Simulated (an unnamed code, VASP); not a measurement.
# PrTi2Mn in VASP and in the unnamed code

INCAR

```
  PREC = Accurate
  ENCUT = 600
  EDIFF = 1E-6
  ISMEAR = -1
  SIGMA = 0.1
  LREAL = False
  LASPH = True
  NELM = 200
  ALGO = Normal
  ISIF = 2
  LWAVE = False
  LCHARG = False
  GGA = PE
  NBANDS = 33
  GGA_COMPAT = False
  LMAXMIX = 6
```

File KPOINTS:

```
regular mesh
0
Gamma
  6 6 6
```

The input POSCAR:

```
PrTi2Mn
1.0
    2.1444795400      3.7143433600      0.0000000000
   -2.1444795400      3.7143433600      0.0000000000
    0.0000000000     -2.4762292500      5.3306516100
Mn Pr Ti
1 1 2
Direct
    0.5000000000      0.5000000000      0.5000000000
    0.0000000000      0.0000000000      0.0000000000
    0.1888000000      0.1888000000      0.5664000000
    0.8112000000      0.8112000000      0.4336000000
```

Input for the unnamed code:

```yaml
crystal:
  lattice:
    - [2.14447954, 3.71434336, 0.0]
    - [-2.14447954, 3.71434336, 0.0]
    - [0.0, -2.47622925, 5.33065161]
  atoms:
    - { symbol: Mn, position: [0.5, 0.5, 0.5] }
    - { symbol: Pr, position: [0.0, 0.0, 0.0] }
    - { symbol: Ti, position: [0.1888, 0.1888, 0.5664] }
    - { symbol: Ti, position: [0.8112, 0.8112, 0.4336] }
kpoints:
  mp_grid: { grid: [6, 6, 6], shift: [0, 0, 0] }
magnetization:
  spin_polarized: false
scf:
  occupations: { method: fermi_dirac }
  lower_state_search: "off"
  max_iter: 200
hamiltonian:
  pseudopotentials: { kind: paw }
  xc: pbe
basis:
  ecutwfc: 420
  fft_grid_basis: typed
output:
  forces: true
  stress: true
  eigenvalues: true
  bader: true
  populations: true
  elf: true
  write_potential: true
  volumetric_format: npy
  dos:
    e_range: [-12, 8]
    de: 0.05
    projected: { site_lists: { Mn: [Mn], Pr: [Pr], Ti: [Ti] } }
checkpoint:
  read: saved_state
```

Alike in both runs: task single point; functional PBE; k mesh 6 × 6 × 6; no spin polarisation.

|  | VASP | unnamed code |
| --- | --- | --- |
| version | VASP 6.6.1 | unnamed code |
| potentials or method | VASP PAW PBE potentials, release 64 (Mn_pv, Pr, Ti_sv), cutoff 600 eV | PAW plane waves |
| occupations | fermi-dirac, width 0.1 eV | fermi-dirac |
| valence electrons in the cell | 50 | 52 |

|  | VASP | unnamed code | unnamed code less VASP |
| --- | --- | --- | --- |
| pressure (GPa) | 1.2 | 1.2 | +0.06 |
| traceless stress, the component that is largest in VASP (GPa) | 0.48 | 0.33 | -0.147 |
| rms of the force components (eV/Å) | 0.720 | 0.727 | +0.0074 |

Atom by atom the forces differ by 0.007 eV/Å (rms over components). VASP's potentials hold 50 valence electrons a cell and the unnamed code's 52, so a difference there can come from the potentials and not from the codes. The unnamed code's warnings: structure snapped to symmetry.

Neither program's run includes spin-orbit coupling.
